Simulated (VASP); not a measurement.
# CoSi (P2_13) in VASP: notebook

Runs on CoSi. Level: PBE. Tasks: single point.

Program: VASP 6.6.1. These are calculated values, not measurements. Logs are shortened: lines on timing, memory, paths and dates and some standing lists are left out, and cuts for length are marked.

### 1 The cell of the first run

It takes space group P2_13 (No. 198, cubic). Conventional cell: a = 4.386 Å, b = 4.386 Å, c = 4.386 Å, α = 90.00°, β = 90.00°, γ = 90.00°. Co (site symmetry 3) has 7 Si at 2.30 to 2.40 Å and 6 Co at 2.70 Å within 3.0 Å. Within 3.0 Å of Si (site symmetry 3) lie 7 Co at 2.30 to 2.40 Å and 6 Si at 2.71 Å.

### 2 Single point, PBE (10.55 Å³/atom)

INCAR

```
SYSTEM = CoSi
PREC = Accurate
ENCUT = 520
EDIFF = 1E-6
ISMEAR = 0
SIGMA = 0.1
LREAL = .FALSE.
LASPH = .TRUE.
NELM = 100
ALGO = Normal
ISIF = 2
LWAVE = .FALSE.
LCHARG = .FALSE.
GGA = PE
NBANDS = 36
```

KPOINTS

```
regular mesh
0
G
  8 8 8
  0 0 0
```

POSCAR

```
CoSi
1.0
    4.3860899491      0.0000000000      0.0000000000
    0.0000000000      4.3860899491      0.0000000000
    0.0000000000      0.0000000000      4.3860899491
Co Si
4 4
Direct
    0.1461025910      0.1461025910      0.1461025910
    0.3538974090      0.8538974090      0.6461025910
    0.6461025910      0.3538974090      0.8538974090
    0.8538974090      0.6461025910      0.3538974090
    0.8435370623      0.8435370623      0.8435370623
    0.6564629377      0.1564629377      0.3435370623
    0.3435370623      0.6564629377      0.1564629377
    0.1564629377      0.3435370623      0.6564629377
```

Potentials or basis: VASP PAW PBE potentials, release 64 (Co, Si).

On the command line:

```
> cat potpaw_PBE.64/Co/POTCAR potpaw_PBE.64/Si/POTCAR > POTCAR
> mpirun -np 1 vasp_std > vasp.out
```

OUTCAR:

```text
SYSTEM = CoSi
   PREC = Accurate
   ENCUT = 520
   EDIFF = 1E-6
   ISMEAR = 0
   LREAL = .FALSE.
   LASPH = .TRUE.
   NELM = 100
   ISIF = 2
   GGA = PE

 ion  position               nearest neighbor table
   1  0.146  0.146  0.146-   5 2.30   6 2.32   7 2.32   8 2.32   7 2.40   8 2.40   6 2.40   3 2.70
                             4 2.70   2 2.70   2 2.70   4 2.70   3 2.70
   2  0.354  0.854  0.646-   6 2.30   5 2.32   7 2.32   8 2.32   7 2.40   8 2.40   5 2.40   1 2.70
                             1 2.70   3 2.70   3 2.70   4 2.70   4 2.70
   3  0.646  0.354  0.854-   7 2.30   6 2.32   5 2.32   8 2.32   8 2.40   6 2.40   5 2.40   1 2.70
                             4 2.70   2 2.70   2 2.70   4 2.70   1 2.70
   4  0.854  0.646  0.354-   8 2.30   6 2.32   7 2.32   5 2.32   6 2.40   5 2.40   7 2.40   1 2.70
                             3 2.70   2 2.70   1 2.70   2 2.70   3 2.70
   5  0.844  0.844  0.844-   1 2.30   2 2.32   3 2.32   4 2.32   3 2.40   4 2.40   2 2.40   6 2.71
                             7 2.71   8 2.71   6 2.71   8 2.71   7 2.71
   6  0.656  0.156  0.344-   2 2.30   1 2.32   3 2.32   4 2.32   3 2.40   4 2.40   1 2.40   8 2.71
                             5 2.71   5 2.71   7 2.71   7 2.71   8 2.71
   7  0.344  0.656  0.156-   3 2.30   2 2.32   1 2.32   4 2.32   4 2.40   2 2.40   1 2.40   8 2.71
                             5 2.71   8 2.71   6 2.71   6 2.71   5 2.71
   8  0.156  0.344  0.656-   4 2.30   2 2.32   3 2.32   1 2.32   2 2.40   1 2.40   3 2.40   7 2.71
                             5 2.71   7 2.71   5 2.71   6 2.71   6 2.71

  LATTYP: Found a simple cubic cell.
 ALAT       =     4.3860899491

  Lattice vectors:

 A1 = (   4.3860899491,   0.0000000000,   0.0000000000)
 A2 = (   0.0000000000,   4.3860899491,   0.0000000000)
 A3 = (   0.0000000000,   0.0000000000,   4.3860899491)

Analysis of symmetry for initial positions (statically):
=====================================================================
 Subroutine PRICEL returns:
 Original cell was already a primitive cell.

 Routine SETGRP: Setting up the symmetry group for a
 simple cubic supercell.

 Subroutine GETGRP returns: Found 12 space group operations
 (whereof  3 operations were pure point group operations)
 out of a pool of 48 trial point group operations.

The static configuration has the point symmetry C_3 .
 The point group associated with its full space group is T   .

Analysis of symmetry for dynamics (positions and initial velocities):
=====================================================================
 Subroutine PRICEL returns:
 Original cell was already a primitive cell.

 Routine SETGRP: Setting up the symmetry group for a
 simple cubic supercell.

 Subroutine GETGRP returns: Found 12 space group operations
 (whereof  3 operations were pure point group operations)
 out of a pool of 48 trial point group operations.
[... 121 lines left out ...]
   ISYM   =      2    0-nonsym 1-usesym 2-fastsym
   POTIM  = 0.5000    time-step for ionic-motion
   TEBEG  =    0.0;   TEEND  =   0.0 temperature during run
   PSTRESS=    0.0 pullay stress
   NELECT =      52.0000    total number of electrons
   NUPDOWN=      -1.0000    fix difference up-down
   EMIN   =  10.00;   EMAX   =-10.00  energy-range for DOS
   EFERMI =   0.00;   METHOD = LEGACY
   ISMEAR =     0;   SIGMA  =   0.10  broadening in eV -4-tet -1-fermi 0-gaus
   EFERMI_NEDOS =   21; number of points for ismear=-14 and -15
   IALGO  =     38    algorithm
   IMIX   =      4    mixing-type and parameters
     AMIX     =   0.40;   BMIX     =  1.00
     AMIX_MAG =   1.60;   BMIX_MAG =  1.00
  volume/ion in A,a.u.               =      10.55        71.18
  Fermi-wavevector in a.u.,A,eV,Ry     =   1.393152  2.632675 26.407162  1.940872
  Thomas-Fermi vector in A             =   2.516825
   LORBIT       =      0    0 simple, 1 ext, 2 COOP (PROOUT), +10 PAW based schemes
   GGA     = PE    functional components
   LHFCALC =     F    Hartree Fock is set to
   AEXX    =    0.0000 exact exchange contribution
   IVDW    =     0    specifies the selected vdW correction
   LEPSILON=     F    determine dielectric tensor
   LRPA    =     F    only Hartree local field effects (RPA)
 non-spin polarized calculation
 Gauss-broadening in eV      SIGMA  =   0.10
  energy-cutoff  :      520.00
  volume of cell :       84.38
 maximum number of plane-waves:      2301
 NGX is ok and might be reduce to    36

 number of electron      51.9999987 magnetization

 Free energy of the ion-electron system (eV)
  ---------------------------------------------------
  ext. energy  EPLUGINS =         0.00000000
  ---------------------------------------------------
  free energy    TOTEN  =       -54.69679167 eV

  energy without entropy =      -54.69043870  energy(sigma->0) =      -54.69361518

 E-fermi :  12.5930     XC(G=0): -13.0222

 val. band max:       12.5772373523   @ k =   0.5000   0.5000   0.3750
 cond. band min:      12.7207451278   @ k =   0.3750   0.3750   0.3750
 fundamental gap:      0.1435077756
 Fermi energy:        12.5929925790

 k-point     1 :       0.0000    0.0000    0.0000
  band No.  band energies     occupation
      1      -1.3486      2.00000
      2       4.2539      2.00000
      3       4.2539      2.00000
      4       4.2539      2.00000
      5       6.9572      2.00000
      6       6.9572      2.00000
[... 925 lines left out ...]
     35      17.5321      0.00000
     36      18.4080      0.00000

 [... further k-points ...]
[... 5 lines left out ...]
  --------------------------------------------------------------------------------------
  -------------------------------------------------------------------------------------
  Total        3.7136050      3.7136050      3.7136050      0.0000000     -0.0000000      0.0000000
  in kB       70.5137298     70.5137298     70.5137298      0.0000000     -0.0000000      0.0000000
  external PRESSURE =      70.5137298 kB  Pullay stress =       0.0000000 kB

 VOLUME and BASIS-vectors are now :
 -----------------------------------------------------------------------------
  energy-cutoff  :      520.00
  volume of cell :       84.38
      direct lattice vectors                 reciprocal lattice vectors
     4.386089949  0.000000000  0.000000000     0.227993500  0.000000000  0.000000000
     0.000000000  4.386089949  0.000000000     0.000000000  0.227993500  0.000000000
     0.000000000  0.000000000  4.386089949     0.000000000  0.000000000  0.227993500

 POSITION                                       TOTAL-FORCE (eV/Angst)
 -----------------------------------------------------------------------------------
      0.64082      0.64082      0.64082        -0.000871     -0.000871     -0.000871
      1.55223      3.74527      2.83386         0.000871      0.000871     -0.000871
      2.83386      1.55223      3.74527        -0.000871      0.000871      0.000871
      3.74527      2.83386      1.55223         0.000871     -0.000871      0.000871
      3.69983      3.69983      3.69983         0.003866      0.003866      0.003866
      2.87931      0.68626      1.50678        -0.003866     -0.003866      0.003866
      1.50678      2.87931      0.68626         0.003866     -0.003866     -0.003866
      0.68626      1.50678      2.87931        -0.003866      0.003866     -0.003866
 -----------------------------------------------------------------------------------
    total drift:                                0.000000      0.000000      0.000000

  FREE ENERGIE OF THE ION-ELECTRON SYSTEM (eV)
  ---------------------------------------------------
  free  energy   TOTEN  =       -54.6967916719 eV

  energy  without entropy=      -54.6904386967  energy(sigma->0) =      -54.69361518
```

It took 72 s on 1 thread of AMD EPYC 9R45 (Zen 5), shared host; peak memory 0.23 GiB.

Results:

```
Free energy            : -54.6968 eV
Pressure               : 7.1 GPa
Largest force          : 0.007 eV/Å
Band gap on the k mesh : zero (bands 26 and 27 overlap by 0.22 eV)
```

Forces in eV/Å, atoms in the order of the input:
```
Co  -0.001 -0.001 -0.001
Co   0.001  0.001 -0.001
Co  -0.001  0.001  0.001
Co   0.001 -0.001  0.001
Si   0.004  0.004  0.004
Si  -0.004 -0.004  0.004
Si   0.004 -0.004 -0.004
Si  -0.004  0.004 -0.004
```

Caveat: the cell stands under pressure.

### 3 Single point, PBE

This run uses another cell than the first one, of 10.87 Å³/atom.

INCAR

```
SYSTEM = CoSi
PREC     = Accurate       ! precision mode
ENCUT    = 520            ! plane-wave cutoff, eV
EDIFF    = 1E-6           ! SCF threshold, eV
ISMEAR   = 0              ! smearing method
SIGMA    = 0.1            ! smearing width, eV
LREAL    = .FALSE.        ! projectors in reciprocal space
LASPH    = .TRUE.         ! aspherical terms in the spheres
NELM     = 80             ! most SCF steps
ALGO     = Normal         ! electronic algorithm
ISIF     = 2              ! what is computed and relaxed
LWAVE    = .FALSE.        ! write WAVECAR
LCHARG   = .FALSE.        ! write CHGCAR
GGA      = PE             ! functional
NBANDS   = 36             ! bands
```

KPOINTS is that of step 2.

POSCAR

```
CoSi
1.0
    4.4308490603      0.0000000000      0.0000000000
    0.0000000000      4.4308490603      0.0000000000
    0.0000000000      0.0000000000      4.4308490603
Co Si
4 4
Direct
    0.1450189116      0.1450189116      0.1450189116
    0.3549810884      0.8549810884      0.6450189116
    0.6450189116      0.3549810884      0.8549810884
    0.8549810884      0.6450189116      0.3549810884
    0.8431597103      0.8431597103      0.8431597103
    0.6568402897      0.1568402897      0.3431597103
    0.3431597103      0.6568402897      0.1568402897
    0.1568402897      0.3431597103      0.6568402897
```

Potentials or basis: VASP PAW PBE potentials, release 64 (Co, Si).

On the command line:

```
> cat potpaw_PBE.64/Co/POTCAR potpaw_PBE.64/Si/POTCAR > POTCAR
> mpirun -np 1 vasp_std > vasp.out
```

OUTCAR:

```text
SYSTEM = CoSi
   PREC = Accurate
   ENCUT = 520
   EDIFF = 1E-6
   ISMEAR = 0
   LREAL = .FALSE.
   LASPH = .TRUE.
   NELM = 80
   ISIF = 2
   GGA = PE

 ion  position               nearest neighbor table
   1  0.145  0.145  0.145-   5 2.32   8 2.34   7 2.34   6 2.34   7 2.43   8 2.43   6 2.43   3 2.72
                             4 2.72   2 2.72   2 2.72   4 2.72   3 2.72
   2  0.355  0.855  0.645-   6 2.32   7 2.34   5 2.34   8 2.34   7 2.43   8 2.43   5 2.43   1 2.72
                             1 2.72   3 2.72   3 2.72   4 2.72   4 2.72
   3  0.645  0.355  0.855-   7 2.32   6 2.34   5 2.34   8 2.34   8 2.43   6 2.43   5 2.43   1 2.72
                             4 2.72   2 2.72   2 2.72   4 2.72   1 2.72
   4  0.855  0.645  0.355-   8 2.32   5 2.34   7 2.34   6 2.34   6 2.43   5 2.43   7 2.43   1 2.72
[... 1161 lines left out ...]
  external PRESSURE =      -1.1479222 kB  Pullay stress =       0.0000000 kB

 VOLUME and BASIS-vectors are now :
 -----------------------------------------------------------------------------
  energy-cutoff  :      520.00
  volume of cell :       86.99
      direct lattice vectors                 reciprocal lattice vectors
     4.430849060  0.000000000  0.000000000     0.225690378  0.000000000  0.000000000
     0.000000000  4.430849060  0.000000000     0.000000000  0.225690378  0.000000000
     0.000000000  0.000000000  4.430849060     0.000000000  0.000000000  0.225690378

 POSITION                                       TOTAL-FORCE (eV/Angst)
 -----------------------------------------------------------------------------------
      0.64256      0.64256      0.64256         0.001046      0.001046      0.001046
      1.57287      3.78829      2.85798        -0.001046     -0.001046      0.001046
      2.85798      1.57287      3.78829         0.001046     -0.001046     -0.001046
      3.78829      2.85798      1.57287        -0.001046      0.001046     -0.001046
      3.73591      3.73591      3.73591         0.002038      0.002038      0.002038
      2.91036      0.69494      1.52049        -0.002038     -0.002038      0.002038
      1.52049      2.91036      0.69494         0.002038     -0.002038     -0.002038
      0.69494      1.52049      2.91036        -0.002038      0.002038     -0.002038
 -----------------------------------------------------------------------------------
    total drift:                               -0.000000      0.000000      0.000000

  FREE ENERGIE OF THE ION-ELECTRON SYSTEM (eV)
  ---------------------------------------------------
  free  energy   TOTEN  =       -54.7514488597 eV

  energy  without entropy=      -54.7445813863  energy(sigma->0) =      -54.74801512
```

Wall time 75 s (1 thread of AMD EPYC 9R45 (Zen 5), shared host); peak memory 0.23 GiB.

Results:

```
Free energy            : -54.7514 eV
Pressure               : -0.1 GPa
Largest force          : 0.004 eV/Å
Band gap on the k mesh : zero (bands 26 and 27 overlap by 0.21 eV)
```

Forces on the atoms (eV/Å):
```
Co   0.001  0.001  0.001
Co  -0.001 -0.001  0.001
Co   0.001 -0.001 -0.001
Co  -0.001  0.001 -0.001
Si   0.002  0.002  0.002
Si  -0.002 -0.002  0.002
Si   0.002 -0.002 -0.002
Si  -0.002  0.002 -0.002
```

### 4 Single point, PBE

This run uses another cell than the first one, of 10.93 Å³/atom.

INCAR

```
PREC = Accurate ; ENCUT = 520
EDIFF = 1E-6 ; ISMEAR = 0
SIGMA = 0.1 ; LREAL = False
LASPH = True ; NELM = 80
ALGO = Normal ; ISIF = 2
LWAVE = False ; LCHARG = True
GGA = PE ; LELF = True
LVHAR = True ; NBANDS = 36
```

KPOINTS

```
Automatic mesh
0
Gamma
  8 8 8
```

POSCAR

```
CoSi
1.0
    4.4380000000      0.0000000000      0.0000000000
    0.0000000000      4.4380000000      0.0000000000
    0.0000000000      0.0000000000      4.4380000000
Co Si
4 4
Direct
    0.1448149276      0.1448149276      0.1448149276
    0.3551850724      0.8551850724      0.6448149276
    0.6448149276      0.3551850724      0.8551850724
    0.8551850724      0.6448149276      0.3551850724
    0.8431043962      0.8431043962      0.8431043962
    0.6568956038      0.1568956038      0.3431043962
    0.3431043962      0.6568956038      0.1568956038
    0.1568956038      0.3431043962      0.6568956038
```

On the command line:

```
> cat potpaw_PBE.64/Co/POTCAR potpaw_PBE.64/Si/POTCAR > POTCAR
> mpirun -np 1 vasp_std > vasp.out
```

Wall time 77 s (1 thread of AMD EPYC 9R45 (Zen 5), shared host); peak memory 0.24 GiB.

It converged, with:

```
Free energy            : -54.7497 eV
Pressure               : -1.2 GPa
Band gap on the k mesh : zero (bands 26 and 27 overlap by 0.21 eV)
```

Forces on the atoms (eV/Å):
```
Co   0.001  0.001  0.001
Co  -0.001 -0.001  0.001
Co   0.001 -0.001 -0.001
Co  -0.001  0.001 -0.001
Si   0.001  0.001  0.001
Si  -0.001 -0.001  0.001
Si   0.001 -0.001 -0.001
Si  -0.001  0.001 -0.001
```

Levels at points of the mesh, in eV from the Fermi level:
| k point | band 23 | band 24 | band 25 | band 26 | band 27 | band 28 | band 29 | band 30 |
| --- | --- | --- | --- | --- | --- | --- | --- | --- |
| (0.00, 0.00, 0.00) | -0.79 | -0.79 | -0.02 | -0.02 | -0.02 | 2.46 | 2.46 | 2.46 |
| (0.50, 0.00, 0.00) | -0.66 | -0.66 | -0.49 | -0.49 | 0.98 | 0.98 | 1.46 | 1.46 |
| (0.50, 0.50, 0.00) | -1.01 | -1.01 | -0.05 | -0.05 | 0.56 | 0.56 | 1.97 | 1.97 |
| (0.50, 0.50, 0.50) | -1.22 | -1.22 | -0.23 | -0.23 | -0.23 | -0.23 | 5.36 | 5.36 |

Spin polarisation is off, so any magnetic state and its effect on volume and gap are missing.

### 5 Summary

```tsv
cell	gap on the mesh (eV)	pressure (GPa)
a = 4.386 Å, 8 atoms, atomic positions A	none	7.1
a = 4.431 Å, 8 atoms, atomic positions B	none	-0.1
a = 4.438 Å, 8 atoms, atomic positions C	none	-1.2
```

Alike in all rows: task single point; level PBE; potentials or basis VASP PAW PBE potentials, release 64 (Co, Si); no spin polarisation; k mesh 8 × 8 × 8; cutoff (eV) 520; smearing gaussian 0.1 eV.

Caveats: the cell stands under pressure (at least some runs).

Absolute energies hang on the potentials; compare differences alone.

The gap in the log of VASP goes by the Fermi energy; the results here count the filled bands.